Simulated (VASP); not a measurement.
# MgSnO2 (P-4m2) in VASP: further runs

Runs on MgSnO2. Level: PBE. Tasks: single point.

All numbers are computed with VASP 6.6.1; they aren't measurements. Logs are shortened: lines on timing, memory, paths and dates and some standing lists are left out, and cuts for length are marked.

### Step 1. The cell of the first run

It takes space group P-4m2 (No. 115, tetragonal). Conventional cell: a = 3.478 Å, b = 3.478 Å, c = 5.260 Å, α = 90.00°, β = 90.00°, γ = 90.00°. Within 2.7 Å of Mg (site symmetry -4m2) lie 4 O at 2.03 Å. Sn (site symmetry -4m2) has 4 O at 2.35 Å within 3.1 Å. O (site symmetry 2mm) has 2 Mg at 2.03 Å and 2 Sn at 2.35 Å within 2.7 Å.

The cell was generated, and may not be a known phase.

### Step 2. Single point, PBE

File INCAR:

```
SYSTEM = MgSnO2
  PREC = Accurate
  ENCUT = 600
  EDIFF = 1E-6
  ISMEAR = 0
  SIGMA = 0.1
  LREAL = .False.
  LASPH = .True.
  NELM = 120
  ALGO = Normal
  ISIF = 2
  LWAVE = .False.
  LCHARG = .True.
  GGA = PE
  LELF = .True.
  LVHAR = .True.
  NBANDS = 22
  GGA_COMPAT = .False.
```

File KPOINTS:

```
Automatic mesh
0
Gamma
  6 6 4
  0 0 0
```

File POSCAR:

```
MgSnO2
1.0
    3.4780211263      0.0000000000      0.0000000000
    0.0000000000      3.4780211263      0.0000000000
    0.0000000000      0.0000000000      5.2597157514
Mg Sn O
1 1 2
Direct
    0.5000000000      0.5000000000      0.5000000000
    0.0000000000      0.0000000000      0.0000000000
    0.0000000000      0.5000000000      0.2996668820
    0.5000000000      0.0000000000      0.7003331180
```

Potentials or basis: VASP PAW PBE potentials, release 64 (Mg, Sn_d, O).

The run is started by

```bash
$ cat potpaw_PBE.64/Mg/POTCAR potpaw_PBE.64/Sn_d/POTCAR potpaw_PBE.64/O/POTCAR > POTCAR
$ mpirun -np 1 vasp_std > vasp.out
```

OUTCAR:

```text
SYSTEM = MgSnO2
   PREC = Accurate
   ENCUT = 600
   EDIFF = 1E-6
   ISMEAR = 0
   LREAL = .False.
   LASPH = .True.
   NELM = 120
   ISIF = 2
   GGA = PE

 ion  position               nearest neighbor table
   1  0.500  0.500  0.500-   3 2.03   4 2.03   4 2.03   3 2.03   2 3.60   2 3.60   2 3.60   2 3.60
                             2 3.60   2 3.60   2 3.60   2 3.60
   2  0.000  0.000  0.000-   3 2.35   4 2.35   3 2.35   4 2.35   1 3.60   1 3.60   1 3.60   1 3.60
                             1 3.60   1 3.60   1 3.60   1 3.60
   3  0.000  0.500  0.300-   1 2.03   1 2.03   2 2.35   2 2.35
   4  0.500  0.000  0.700-   1 2.03   1 2.03   2 2.35   2 2.35

  LATTYP: Found a simple tetragonal cell.
 ALAT       =     3.4780211263
 C/A-ratio  =     1.5122725137

  Lattice vectors:

 A1 = (   3.4780211263,   0.0000000000,   0.0000000000)
 A2 = (   0.0000000000,   3.4780211263,   0.0000000000)
 A3 = (   0.0000000000,   0.0000000000,   5.2597157514)

Analysis of symmetry for initial positions (statically):
=====================================================================
 Subroutine PRICEL returns:
 Original cell was already a primitive cell.

 Routine SETGRP: Setting up the symmetry group for a
 simple tetragonal supercell.

 Subroutine GETGRP returns: Found  8 space group operations
 (whereof  8 operations were pure point group operations)
 out of a pool of 16 trial point group operations.

The static configuration has the point symmetry D_2d.

Analysis of symmetry for dynamics (positions and initial velocities):
=====================================================================
 Subroutine PRICEL returns:
 Original cell was already a primitive cell.

 Routine SETGRP: Setting up the symmetry group for a
 simple tetragonal supercell.

 Subroutine GETGRP returns: Found  8 space group operations
 (whereof  8 operations were pure point group operations)
 out of a pool of 16 trial point group operations.

The dynamic configuration has the point symmetry D_2d.

 Subroutine INISYM returns: Found  8 space group operations
 (whereof  8 operations are pure point group operations),
 and found     1 'primitive' translations

----------------------------------------------------------------------------------------

                                     Primitive cell

  volume of cell :      63.6248

  direct lattice vectors                    reciprocal lattice vectors
     3.478021126  0.000000000  0.000000000     0.287519818  0.000000000  0.000000000
     0.000000000  3.478021126  0.000000000     0.000000000  0.287519818  0.000000000
     0.000000000  0.000000000  5.259715751     0.000000000  0.000000000  0.190124343

  length of vectors
     3.478021126  3.478021126  5.259715751     0.287519818  0.287519818  0.190124343

  position of ions in fractional coordinates (direct lattice)
     0.500000000  0.500000000  0.500000000
     0.000000000  0.000000000  0.000000000
     0.000000000  0.500000000  0.299666882
     0.500000000  0.000000000  0.700333118

  ion indices of the primitive-cell ions
   primitive index   ion index
                 1           1
                 2           2
                 3           3
                 4           4

----------------------------------------------------------------------------------------

 KPOINTS: Automatic mesh

Automatic generation of k-mesh.
 Grid dimensions read from file:
 generate k-points for:    6    6    4

 Generating k-lattice:

  Cartesian coordinates                     Fractional coordinates (reciprocal lattice)
     0.047919970  0.000000000  0.000000000     0.166666667  0.000000000  0.000000000
     0.000000000  0.047919970  0.000000000     0.000000000  0.166666667  0.000000000
     0.000000000  0.000000000  0.047531086     0.000000000  0.000000000  0.250000000

  Length of vectors
     0.047919970  0.047919970  0.047531086

  Shift w.r.t. Gamma in fractional coordinates (k-lattice)
     0.000000000  0.000000000  0.000000000

 Subroutine IBZKPT returns following result:
 ===========================================

 Found     30 irreducible k-points:

 Following reciprocal coordinates:
            Coordinates               Weight
  0.000000  0.000000  0.000000      1.000000
  0.166667  0.000000  0.000000      4.000000
  0.333333  0.000000  0.000000      4.000000
  0.500000  0.000000  0.000000      2.000000
  0.166667  0.166667  0.000000      4.000000
  0.333333  0.166667  0.000000      8.000000
[... 16 lines left out ...]
  0.333333  0.000000  0.500000      4.000000
  0.500000  0.000000  0.500000      2.000000
 [... further k-points ...]
   k-points           NKPTS =     30   k-points in BZ     NKDIM =     30   number of bands    NBANDS=     22
   number of dos      NEDOS =    301   number of ions     NIONS =      4
   total plane-waves  NPLWV =  32928
   dimension x,y,z NGX =    28 NGY =   28 NGZ =   42
   dimension x,y,z NGXF=    56 NGYF=   56 NGZF=   84
   ions per type =               1   1   2
   NGX,Y,Z   is equivalent  to a cutoff of  13.38, 13.38, 13.28 a.u.
   NGXF,Y,Z  is equivalent  to a cutoff of  26.77, 26.77, 26.55 a.u.
 SYSTEM =  MgSnO2
   PREC   = accura    normal or accurate (medium, high low for compatibility)
   ISTART =      0    job   : 0-new  1-cont  2-samecut
   ICHARG =      2    charge: 1-file 2-atom 10-const
   ISPIN  =      1    spin polarized calculation?
   LNONCOLLINEAR =      F non collinear calculations
   LSORBIT =      F    spin-orbit coupling
   LASPH  =      T    aspherical Exc in radial PAW
   ENCUT  =  600.0 eV  44.10 Ry    6.64 a.u.   6.95  6.95 10.50*2*pi/ulx,y,z
   NELM   =    120;   NELMIN=  2; NELMDL= -5     # of ELM steps
   EDIFF  = 0.1E-05   stopping-criterion for ELM
   LREAL  =      F    real-space projection
   EDIFFG = 0.1E-04   stopping-criterion for IOM
   NSW    =      0    number of steps for IOM
   IBRION =     -1    ionic relax: 0-MD 1-quasi-New 2-CG
   NFREE  =      0    steps in history (QN), initial steepest desc. (CG)
   ISIF   =      2    stress and relaxation
   ISYM   =      2    0-nonsym 1-usesym 2-fastsym
   POTIM  = 0.5000    time-step for ionic-motion
   TEBEG  =    0.0;   TEEND  =   0.0 temperature during run
   PSTRESS=    0.0 pullay stress
   NELECT =      28.0000    total number of electrons
   NUPDOWN=      -1.0000    fix difference up-down
   EMIN   =  10.00;   EMAX   =-10.00  energy-range for DOS
   EFERMI =   0.00;   METHOD = LEGACY
   ISMEAR =     0;   SIGMA  =   0.10  broadening in eV -4-tet -1-fermi 0-gaus
   EFERMI_NEDOS =   21; number of points for ismear=-14 and -15
   IALGO  =     38    algorithm
   IMIX   =      4    mixing-type and parameters
     AMIX     =   0.40;   BMIX     =  1.00
     AMIX_MAG =   1.60;   BMIX_MAG =  1.00
  volume/ion in A,a.u.               =      15.91       107.34
  Fermi-wavevector in a.u.,A,eV,Ry     =   1.245237  2.353156 21.097393  1.550615
  Thomas-Fermi vector in A             =   2.379468
   LORBIT       =      0    0 simple, 1 ext, 2 COOP (PROOUT), +10 PAW based schemes
   GGA     = PE    functional components
   LHFCALC =     F    Hartree Fock is set to
   AEXX    =    0.0000 exact exchange contribution
   IVDW    =     0    specifies the selected vdW correction
   LEPSILON=     F    determine dielectric tensor
   LRPA    =     F    only Hartree local field effects (RPA)
 non-spin polarized calculation
 Gauss-broadening in eV      SIGMA  =   0.10
  energy-cutoff  :      600.00
  volume of cell :       63.62
 maximum number of plane-waves:      2148
 NGX is ok and might be reduce to    28
   NGX = 13   NGY = 13   NGZ = 21

 number of electron      27.9999994 magnetization

 Free energy of the ion-electron system (eV)
  ---------------------------------------------------
  ext. energy  EPLUGINS =         0.00000000
  ---------------------------------------------------
  free energy    TOTEN  =       -21.85876025 eV

  energy without entropy =      -21.85768588  energy(sigma->0) =      -21.85822306

 E-fermi :   5.4249     XC(G=0):  -9.7034

 val. band max:        5.4138408354   @ k =   0.0000   0.0000   0.5000
 cond. band min:       5.4781999518   @ k =   0.5000   0.5000   0.0000
 fundamental gap:      0.0643591164
 Fermi energy:         5.4249413472

 k-point     1 :       0.0000    0.0000    0.0000
  band No.  band energies     occupation
      1     -16.6979      2.00000
      2     -16.5099      2.00000
      3     -16.5043      2.00000
      4     -16.4777      2.00000
      5     -16.4777      2.00000
      6     -13.4320      2.00000
[... 14 lines left out ...]
     21      17.3471      0.00000
     22      17.6555      0.00000

 k-point     2 :       0.1667    0.0000    0.0000
  band No.  band energies     occupation
      1     -16.6754      2.00000
      2     -16.5179      2.00000
      3     -16.5092      2.00000
      4     -16.4943      2.00000
      5     -16.4767      2.00000
      6     -13.3307      2.00000
[... 14 lines left out ...]
     21      15.9619      0.00000
     22      17.2499      0.00000

 k-point     3 :       0.3333    0.0000    0.0000
  band No.  band energies     occupation
      1     -16.6338      2.00000
      2     -16.5665      2.00000
      3     -16.5336      2.00000
      4     -16.4747      2.00000
      5     -16.4740      2.00000
      6     -13.0918      2.00000
[... 14 lines left out ...]
     21      15.4546      0.00000
     22      16.0769      0.00000
[... 476 lines left out ...]
 k-point    23 :       0.3333    0.0000    0.5000
  band No.  band energies     occupation
      1     -16.6359      2.00000
      2     -16.5685      2.00000
      3     -16.5336      2.00000
      4     -16.4750      2.00000
      5     -16.4714      2.00000
      6     -12.9530      2.00000
[... 14 lines left out ...]
     21      15.6089      0.00000
     22      16.4164      0.00000

 k-point    24 :       0.5000    0.0000    0.5000
  band No.  band energies     occupation
      1     -16.6129      2.00000
      2     -16.6021      2.00000
      3     -16.5415      2.00000
      4     -16.4740      2.00000
      5     -16.4580      2.00000
      6     -12.9049      2.00000
[... 14 lines left out ...]
     21      15.0826      0.00000
     22      16.3187      0.00000

 [... further k-points ...]

------------------------ aborting loop because EDIFF is reached ----------------------------------------

  FORCE on cell =-STRESS in cart. coord.  units (eV):
  Direction    XX          YY          ZZ          XY          YZ          ZX
  --------------------------------------------------------------------------------------
  -------------------------------------------------------------------------------------
  Total       -0.1393903     -0.1393903      0.0171525      0.0000000      0.0000000     -0.0000000
  in kB       -3.5100759     -3.5100759      0.4319292      0.0000000      0.0000000     -0.0000000
  external PRESSURE =      -2.1960742 kB  Pullay stress =       0.0000000 kB

 VOLUME and BASIS-vectors are now :
 -----------------------------------------------------------------------------
  energy-cutoff  :      600.00
  volume of cell :       63.62
      direct lattice vectors                 reciprocal lattice vectors
     3.478021126  0.000000000  0.000000000     0.287519818  0.000000000  0.000000000
     0.000000000  3.478021126  0.000000000     0.000000000  0.287519818  0.000000000
     0.000000000  0.000000000  5.259715751     0.000000000  0.000000000  0.190124343

 POSITION                                       TOTAL-FORCE (eV/Angst)
 -----------------------------------------------------------------------------------
      1.73901      1.73901      2.62986         0.000000     -0.000000      0.000000
      0.00000      0.00000      0.00000        -0.000000      0.000000      0.000000
      0.00000      1.73901      1.57616         0.000000      0.000000      0.065199
      1.73901      0.00000      3.68355         0.000000      0.000000     -0.065199
 -----------------------------------------------------------------------------------
    total drift:                               -0.000000     -0.000000      0.000000

  FREE ENERGIE OF THE ION-ELECTRON SYSTEM (eV)
  ---------------------------------------------------
  free  energy   TOTEN  =       -21.8587602513 eV

  energy  without entropy=      -21.8576858771  energy(sigma->0) =      -21.85822306
```

It took 42 s on 1 thread of Intel Xeon 8259CL, shared host; peak memory 0.21 GiB.

Results:

| Quantity | Value |
| --- | --- |
| Free energy | -21.8588 eV |
| Pressure | -0.2 GPa |
| Largest force | 0.065 eV/Å |
| Band gap on the k mesh | zero (bands 14 and 15 overlap by 0.18 eV) |

Forces on the atoms (eV/Å):
```
Mg   0.000  0.000  0.000
Sn   0.000  0.000  0.000
O    0.000  0.000  0.065
O    0.000  0.000 -0.065
```

Stress tensor (GPa, compression positive):
```
-0.35  0.00  0.00
 0.00 -0.35  0.00
 0.00  0.00  0.04
```

Levels at points of the mesh, in eV from the Fermi level:
| k point | band 12 | band 13 | band 14 | band 15 | band 16 | band 17 |
| --- | --- | --- | --- | --- | --- | --- |
| (0.00, 0.00, 0.00) | -3.22 | -3.22 | -3.17 | 1.15 | 4.79 | 5.18 |
| (0.50, 0.00, 0.00) | -3.63 | -3.44 | -0.65 | 0.58 | 3.60 | 5.95 |
| (0.50, 0.50, 0.00) | -4.51 | -4.14 | -0.53 | 0.05 | 0.05 | 4.82 |
| (0.00, 0.00, 0.50) | -3.59 | -3.59 | -1.14 | -0.01 | 5.18 | 5.18 |
| (0.50, 0.00, 0.50) | -3.63 | -3.41 | -1.62 | 0.51 | 3.55 | 5.06 |
| (0.50, 0.50, 0.50) | -4.84 | -4.44 | 0.16 | 1.27 | 1.27 | 4.82 |

Caveat: semilocal functionals underestimate gaps, and a narrow one can read as zero; spin-orbit coupling is left out, which moves the levels of the heavy elements.

### Step 3. Single point, PBE

This run uses another cell than the first one, of 16.86 Å³/atom.

File INCAR:

```
SYSTEM = MgSnO2
PREC = Accurate
ENCUT = 600
EDIFF = 1E-6
ISMEAR = 0
SIGMA = 0.1
LREAL = .FALSE.
LASPH = .TRUE.
NELM = 120
ALGO = Normal
ISIF = 2
LWAVE = .FALSE.
LCHARG = .FALSE.
GGA = PE
NBANDS = 22
GGA_COMPAT = .FALSE.
```

File KPOINTS:

```
regular mesh
0
G
  6 6 4
  0 0 0
```

File POSCAR:

```
MgSnO2
1.0
    3.6220301200      0.0000000000      0.0000000000
    0.0000000000      3.6220301200      0.0000000000
    0.0000000000      0.0000000000      5.1399950700
Mg Sn O
1 1 2
Direct
    0.5000000000      0.5000000000      0.5000000000
    0.0000000000      0.0000000000      0.0000000000
    0.0000000000      0.5000000000      0.2375913300
    0.5000000000      0.0000000000      0.7624086700
```

Potentials or basis: VASP PAW PBE potentials, release 64 (Mg, Sn_d, O).

The run is started by

```bash
$ cat potpaw_PBE.64/Mg/POTCAR potpaw_PBE.64/Sn_d/POTCAR potpaw_PBE.64/O/POTCAR > POTCAR
$ mpirun -np 1 vasp_std > vasp.out
```

OUTCAR:

```text
SYSTEM = MgSnO2
   PREC = Accurate
   ENCUT = 600
   EDIFF = 1E-6
   ISMEAR = 0
   LREAL = .FALSE.
   LASPH = .TRUE.
   NELM = 120
   ISIF = 2
   GGA = PE

 ion  position               nearest neighbor table
   1  0.500  0.500  0.500-   3 2.26   4 2.26   4 2.26   3 2.26   2 3.63   2 3.63   2 3.63   2 3.63
                             2 3.63   2 3.63   2 3.63   2 3.63
   2  0.000  0.000  0.000-   3 2.18   4 2.18   3 2.18   4 2.18   1 3.63   1 3.63   1 3.63   1 3.63
                             1 3.63   1 3.63   1 3.63   1 3.63
   3  0.000  0.500  0.238-   2 2.18   2 2.18   1 2.26   1 2.26
   4  0.500  0.000  0.762-   2 2.18   2 2.18   1 2.26   1 2.26

  LATTYP: Found a simple tetragonal cell.
 ALAT       =     3.6220301200
 C/A-ratio  =     1.4190923045

  Lattice vectors:

 A1 = (   3.6220301200,   0.0000000000,   0.0000000000)
 A2 = (   0.0000000000,   3.6220301200,   0.0000000000)
 A3 = (   0.0000000000,   0.0000000000,   5.1399950700)

Analysis of symmetry for initial positions (statically):
=====================================================================
 Subroutine PRICEL returns:
 Original cell was already a primitive cell.

 Routine SETGRP: Setting up the symmetry group for a
[... 175 lines left out ...]
 val. band max:        5.7978345914   @ k =   0.5000   0.5000   0.0000
 cond. band min:       5.8884469139   @ k =   0.1667   0.0000   0.2500
 fundamental gap:      0.0906123224
 Fermi energy:         5.8432918273

 k-point     1 :       0.0000    0.0000    0.0000
  band No.  band energies     occupation
      1     -16.8330      2.00000
      2     -16.4890      2.00000
      3     -16.4890      2.00000
      4     -16.4674      2.00000
      5     -16.4429      2.00000
      6     -14.1860      2.00000
[... 589 lines left out ...]
     21      13.6396      0.00000
     22      15.0742      0.00000

 [... further k-points ...]

------------------------ aborting loop because EDIFF is reached ----------------------------------------

  FORCE on cell =-STRESS in cart. coord.  units (eV):
  Direction    XX          YY          ZZ          XY          YZ          ZX
  --------------------------------------------------------------------------------------
  -------------------------------------------------------------------------------------
  Total        0.1054243      0.1054243     -1.3553926      0.0000000      0.0000000      0.0000000
  in kB        2.5048660      2.5048660    -32.2039297      0.0000000      0.0000000      0.0000000
  external PRESSURE =      -9.0647326 kB  Pullay stress =       0.0000000 kB

 VOLUME and BASIS-vectors are now :
 -----------------------------------------------------------------------------
  energy-cutoff  :      600.00
  volume of cell :       67.43
      direct lattice vectors                 reciprocal lattice vectors
     3.622030120  0.000000000  0.000000000     0.276088262  0.000000000  0.000000000
     0.000000000  3.622030120  0.000000000     0.000000000  0.276088262  0.000000000
     0.000000000  0.000000000  5.139995070     0.000000000  0.000000000  0.194552716

 POSITION                                       TOTAL-FORCE (eV/Angst)
 -----------------------------------------------------------------------------------
      1.81102      1.81102      2.57000        -0.000000     -0.000000      0.000000
      0.00000      0.00000      0.00000         0.000000      0.000000      0.000000
      0.00000      1.81102      1.22122        -0.000000      0.000000      1.917022
      1.81102      0.00000      3.91878        -0.000000      0.000000     -1.917022
 -----------------------------------------------------------------------------------
    total drift:                                0.000000     -0.000000     -0.000000

  FREE ENERGIE OF THE ION-ELECTRON SYSTEM (eV)
  ---------------------------------------------------
  free  energy   TOTEN  =       -21.0122095938 eV

  energy  without entropy=      -21.0048175183  energy(sigma->0) =      -21.00851356
```

OSZICAR:

```text
N       E                     dE             d eps       ncg     rms          rms(c)
DAV:   1     0.264126260474E+03    0.26413E+03   -0.14542E+04  1398   0.170E+03
DAV:   2     0.989965717893E+01   -0.25423E+03   -0.23708E+03  1454   0.473E+02
DAV:   3    -0.240047240524E+02   -0.33904E+02   -0.33200E+02  1554   0.139E+02
DAV:   4    -0.252032026339E+02   -0.11985E+01   -0.11966E+01  1494   0.287E+01
DAV:   5    -0.252329686737E+02   -0.29766E-01   -0.29765E-01  1720   0.468E+00    0.119E+01
DAV:   6    -0.212459677077E+02    0.39870E+01   -0.22788E+01  1908   0.529E+01    0.559E+00
DAV:   7    -0.210584034266E+02    0.18756E+00   -0.18496E+00  1344   0.911E+00    0.226E+00
DAV:   8    -0.210145679534E+02    0.43835E-01   -0.23448E-01  1452   0.369E+00    0.449E-01
DAV:   9    -0.210115790478E+02    0.29889E-02   -0.16685E-02  1954   0.107E+00    0.170E-01
DAV:  10    -0.210122679370E+02   -0.68889E-03   -0.23237E-03  1368   0.336E-01    0.549E-02
DAV:  11    -0.210122067152E+02    0.61222E-04   -0.30188E-04  1830   0.122E-01    0.197E-02
DAV:  12    -0.210122101941E+02   -0.34789E-05   -0.20774E-05  1404   0.555E-02    0.113E-02
DAV:  13    -0.210122095938E+02    0.60021E-06   -0.25767E-06  1512   0.118E-02
   1 F= -.21012210E+02 E0= -.21008514E+02  d E =-.739208E-02
```

It took 39 s on 1 thread of Intel Xeon 8259CL, shared host; peak memory 0.22 GiB.

What came out:

```
Free energy            : -21.0122 eV
Pressure               : -0.9 GPa
Largest force          : 1.917 eV/Å
Band gap on the k mesh : zero (bands 14 and 15 overlap by 1.79 eV)
```

Forces on the atoms (eV/Å):
```
Mg   0.000  0.000  0.000
Sn   0.000  0.000  0.000
O    0.000  0.000  1.917
O    0.000  0.000 -1.917
```

Caveat: spin-orbit coupling is left out, which moves the levels of the heavy elements; forces of over 1 eV/Å act on the atoms, so gaps and moduli don't describe the material at rest.

The gap in the log of VASP goes by the Fermi energy; the results here count the filled bands.